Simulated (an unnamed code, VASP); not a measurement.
## Two plane-wave programs on Ge

Contents of INCAR:

```
ALGO     = Normal         # electronic algorithm
EDIFF    = 1E-6           # SCF threshold, eV
EDIFFG   = -0.04          # ionic threshold
ENCUT    = 600            # plane-wave cutoff, eV
GGA      = PE             # functional
IBRION   = 2              # ionic algorithm
ISIF     = 3              # what is computed and relaxed
ISMEAR   = 0              # smearing method
LASPH    = T              # aspherical terms in the spheres
LCHARG   = F              # write CHGCAR
LREAL    = F              # projectors in reciprocal space
LWAVE    = F              # write WAVECAR
NELM     = 100            # most SCF steps
NSW      = 90             # ionic steps
PREC     = Accurate       # precision mode
SIGMA    = 0.1            # smearing width, eV
```

Contents of KPOINTS:

```
k-points
0
Gamma
  4 4 6
```

POSCAR

```
Ge
1.0
    6.4247267364      0.0000000000      0.0000000000
    0.0000000000      6.4247267364      0.0000000000
    0.0000000000      0.0000000000      3.0431656575
Ge
6
Direct
    0.1402585069      0.3597414931      0.2500000000
    0.8597414931      0.6402585069      0.2500000000
    0.3597414931      0.8597414931      0.7500000000
    0.6402585069      0.1402585069      0.7500000000
    0.5000000000      0.5000000000      0.0000000000
    0.0000000000      0.0000000000      0.5000000000
```

Input for the unnamed code:

```yaml
crystal:
  lattice:
    - [6.4247267364, 0.0, 0.0]
    - [0.0, 6.4247267364, 0.0]
    - [0.0, 0.0, 3.0431656575]
  atoms:
    - { symbol: Ge, position: [0.1402585069, 0.3597414931, 0.25] }
    - { symbol: Ge, position: [0.8597414931, 0.6402585069, 0.25] }
    - { symbol: Ge, position: [0.3597414931, 0.8597414931, 0.75] }
    - { symbol: Ge, position: [0.6402585069, 0.1402585069, 0.75] }
    - { symbol: Ge, position: [0.5, 0.5, 0.0] }
    - { symbol: Ge, position: [0.0, 0.0, 0.5] }
basis:
  ecutwfc: 420
kpoints:
  mp_grid: { grid: [4, 4, 6] }
hamiltonian:
  xc: pbe
scf:
  occupations: { method: gaussian, width: 0.1 }
  lower_state_search: "off"
output:
  forces: true
  stress: true
  eigenvalues: true
relax:
  adjacent_minimum: "off"
  f_tol: 0.04
  max_steps: 70
  cell: { stress_tol: 0.4 }
```

Alike in both runs: task relaxation of cell and atoms; functional PBE; k mesh 4 × 4 × 6; occupations gaussian, width 0.1 eV; no spin polarisation.

|  | VASP | unnamed code |
| --- | --- | --- |
| version | VASP 6.6.1 | unnamed code |
| potentials or method | VASP PAW PBE potentials, release 64 (Ge_d) | scalar-relativistic, plane waves, PAW |
| plane-wave cutoff (eV) | 600 | 420 |
| valence electrons in the cell | 84 | 84 |

```tsv
	VASP	unnamed code	unnamed code less VASP
gap on the k mesh at the Fermi level, each at its own relaxed structure (eV)	none	none	-
relaxed volume (Å³/atom)	20.60	20.69	+0.092
relaxed length of the cell vector where the two differ most in proportion (Å)	6.618	6.633	+0.0151
```

A gap of «none» marks a metal or a gap that the smearing closes.

How long it took:

|  | unnamed code | VASP |
| --- | --- | --- |
| wall time | 111 s | not given |
| run on | 1 thread | 1 core |
| processor | Arm Neoverse V1 | Intel Xeon 8259CL |
| launch command | `dft run input.yaml --threads 1 --pin off --max-ram 2560MiB --backend cpu --events-out ev --progress --plain --runs-dir out` | `mpirun -np 1 vasp_std > vasp.out` |

Each time is that of a single run on a shared host, so it is rough. The unnamed code's time covers its whole relaxation, of 6 steps. The unnamed code was a development build.
